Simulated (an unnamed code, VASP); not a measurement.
Two plane-wave programs on Co

```
Co
1.0
     0.00000    1.66480    1.66480
     1.66480    0.00000    1.66480
     1.66480    1.66480    0.00000
Co
1
Direct
  0.00000 0.00000 0.00000
```

Alike in both runs: task single point; functional LDA; k mesh 18 × 18 × 18; occupations fermi-dirac, width 0.1 eV; no spin polarisation.

|  | VASP | unnamed code |
| --- | --- | --- |
| version | VASP 6.6.1 | unnamed code |
| potentials or method | VASP PAW LDA potentials, release 64 (Co), cutoff 520 eV | plane waves (420 eV) with PAW, scalar-relativistic |
| valence electrons in the cell | 9 | 17 |

|  | VASP | unnamed code | unnamed code less VASP |
| --- | --- | --- | --- |
| pressure (GPa) | 12.9 | 14.1 | +1.15 |

LDA's correlation is that of Perdew and Zunger in VASP and of Perdew and Wang (1992) in the unnamed code. VASP's potentials hold 9 valence electrons a cell and the unnamed code's 17, so a difference there can come from the potentials and not from the codes.

How long it took:

- unnamed code: 0.75 s of wall time on 2 threads of an Intel Xeon Platinum 8559C (Emerald Rapids).

Each run was timed once on a shared host, so it is rough. A time includes anything else that the run computed. The unnamed code was a development build.
